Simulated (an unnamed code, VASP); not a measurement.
## Two plane-wave programs on SrNi3

The input INCAR:

```
ALGO = Normal
EDIFF = 1E-6
ENCUT = 520
GGA = PE
ISIF = 2
ISMEAR = 0
ISPIN = 2
LASPH = True
LCHARG = False
LMAXMIX = 4
LORBIT = 11
LREAL = False
LWAVE = False
MAGMOM = 0 0.44 0.44 0.44
NBANDS = 32
NELM = 150
PREC = Accurate
SIGMA = 0.05
```

Contents of KPOINTS:

```
k-points
0
Gamma
  8 8 8
```

Contents of POSCAR:

```
SrNi3
1.0
    3.9200260524      0.0000000000      0.0000000000
    0.0000000000      3.9200260524      0.0000000000
    0.0000000000      0.0000000000      3.9200260524
Sr Ni
1 3
Direct
    0.0000000000      0.0000000000      0.0000000000
    0.0000000000      0.5000000000      0.5000000000
    0.5000000000      0.5000000000      0.0000000000
    0.5000000000      0.0000000000      0.5000000000
```

Input for the unnamed code:

```yaml
crystal:
  lattice:
    - [3.9200260524, 0.0, 0.0]
    - [0.0, 3.9200260524, 0.0]
    - [0.0, 0.0, 3.9200260524]
  atoms:
    - { symbol: Sr, position: [0.0, 0.0, 0.0] }
    - { symbol: Ni, position: [0.0, 0.5, 0.5], spin: 0.44 }
    - { symbol: Ni, position: [0.5, 0.5, 0.0], spin: 0.44 }
    - { symbol: Ni, position: [0.5, 0.0, 0.5], spin: 0.44 }
basis:
  ecutwfc: 420
  ecutrho_ratio: 4
kpoints:
  mp_grid: { grid: [8, 8, 8] }
hamiltonian:
  xc: pbe
scf:
  occupations: { method: gaussian, width: 0.05 }
output:
  forces: true
  stress: true
  eigenvalues: true
  populations: true
magnetization:
  spin_polarized: true
```

Alike in both runs: task single point; functional PBE; k mesh 8 × 8 × 8; occupations gaussian, width 0.05 eV; collinear spin.

|  | VASP | unnamed code |
| --- | --- | --- |
| version | VASP 6.6.1 | unnamed code |
| potentials or method | VASP PAW PBE potentials, release 64 (Sr_sv, Ni) | scalar-relativistic, plane waves, PAW |
| plane-wave cutoff (eV) | 520 | 420 |
| valence electrons in the cell | 40 | 64 |

```csv
,VASP,unnamed code,unnamed code less VASP
gap on the k mesh at the Fermi level (eV),none,none,-
pressure (GPa),5.7,4.9,-0.76
net moment per atom (μB),0.27,0.27,0.000
size of the moment on the site where the two differ most (μB),0.39,0.40,+0.010
```

Site moments also hang on the region over which each program counts them. A gap of «none» marks a metal or a gap that the smearing closes. VASP's potentials hold 40 valence electrons a cell and the unnamed code's 64, so a difference there can come from the potentials and not from the codes.

Run times:

- unnamed code: 7.9 s of wall time on 2 threads of an Arm Neoverse V2, started by `dft run input.yaml --threads 2 --pin off --max-ram 2662MiB --backend cpu --events-out ev --progress --plain --runs-dir out`.

Each time is that of a single run on a shared host, so it is rough. A run may also have computed things that aren't shown. The unnamed code was a development build. These times show the scale of the cost.
